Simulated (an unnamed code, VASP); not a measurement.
One calculation of La, two programs

Contents of INCAR:

```
PREC = Accurate ; ENCUT = 520
EDIFF = 1E-7 ; ISMEAR = -1
SIGMA = 0.1 ; LREAL = F
LASPH = T ; NELM = 100
ALGO = Normal ; ISIF = 2
LWAVE = F ; LCHARG = T
GGA = CA ; LELF = T
LVHAR = T ; NBANDS = 24
```

KPOINTS

```
regular mesh
0
Gamma
  7 7 10
```

POSCAR

```
La
1.0
    5.7282068801      0.0000000000      0.0000000000
   -2.8641034401      4.9607726763      0.0000000000
    0.0000000000      0.0000000000      3.4317671413
La
3
Direct
    1.0000000000      1.0000000000      0.0000000000
    0.3333333333      0.6666666667      0.5000000000
    0.6666666667      0.3333333333      0.5000000000
```

Input for the unnamed code:

```yaml
crystal:
  lattice:
    - [5.7282068801, 0.0, 0.0]
    - [-2.8641034401, 4.9607726763, 0.0]
    - [0.0, 0.0, 3.4317671413]
  atoms:
    - { symbol: La, position: [1.0, 1.0, 0.0] }
    - { symbol: La, position: [0.3333333333, 0.6666666667, 0.5] }
    - { symbol: La, position: [0.6666666667, 0.3333333333, 0.5] }
hamiltonian:
  xc: lda
  pseudopotentials:
    kind: paw
    paw:
      La: "pseudopotentials/La.paw"
basis:
  ecutwfc: 420
  fft_grid_basis: typed
kpoints:
  mp_grid: { grid: [7, 7, 10], shift: [0, 0, 0] }
magnetization:
  spin_polarized: false
scf:
  occupations: { method: fermi_dirac, width: 0.1 }
  lower_state_search: "off"
output:
  stress: true
```

Alike in both runs: task single point; functional LDA; k mesh 7 × 7 × 10; occupations fermi-dirac, width 0.1 eV; no spin polarisation.

|  | VASP | unnamed code |
| --- | --- | --- |
| version | VASP 6.6.1 | unnamed code |
| potentials or method | VASP PAW LDA potentials, release 64 (La) | plane waves (420 eV) with PAW, scalar-relativistic |
| plane-wave cutoff (eV) | 520 | 420 |
| valence electrons in the cell | 33 | 33 |

The unnamed code gave:

| Item | Value |
| --- | --- |
| pressure (GPa) | 0.0 |
| traceless stress, the component that is largest in VASP (GPa) | 0.38 |

**Question.** Estimate VASP's values.

**Answer.** Pressure (GPa): -0.1; traceless stress, the component that is largest in VASP (GPa): 0.37.

The unnamed code warns that its potentials were made for another functional, while VASP's fit it. LDA's correlation is that of Perdew and Zunger in VASP and of Perdew and Wang (1992) in the unnamed code.

Spin-orbit coupling is off throughout.
